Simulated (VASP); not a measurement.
MgSe, 16 atoms in the cell. The typed cell holds 16 atoms: a = 6.860 Å, b = 6.860 Å, c = 6.860 Å, α = 90.00°, β = 90.00°, γ = 90.00°. 

| Item | Value |
| --- | --- |
| Program | VASP 6.6.1 |
| Task | single point |
| Functional | PBEsol |
| Potentials or basis | VASP PAW PBE potentials, release 64 (Mg, Se) |
| Cutoff | 520 eV |
| k mesh | 2 × 2 × 2 |
| Occupations | fermi-dirac, width 0.026 eV |
| Spin | no spin polarisation |
| Dipole correction | no |
| Further INCAR settings | ALGO = Normal; EDIFF = 1e-06; NBANDS = 46 |

Potentials or basis: VASP PAW PBE potentials, release 64 (Mg, Se).

The run is started by

```sh
$ cat potpaw_PBE.64/Mg/POTCAR potpaw_PBE.64/Se/POTCAR > POTCAR
$ mpirun -np 1 vasp_std > vasp.out
```

Hardware: 1 thread of Intel Xeon 8259CL, with other jobs on the host.

Task: How long does it take, and how much memory?

Result: It took 7.1 min on 1 thread of Intel Xeon 8259CL, with other jobs on the host, peak memory 0.41 GiB. Counts: scf iterations 16, k points 8.
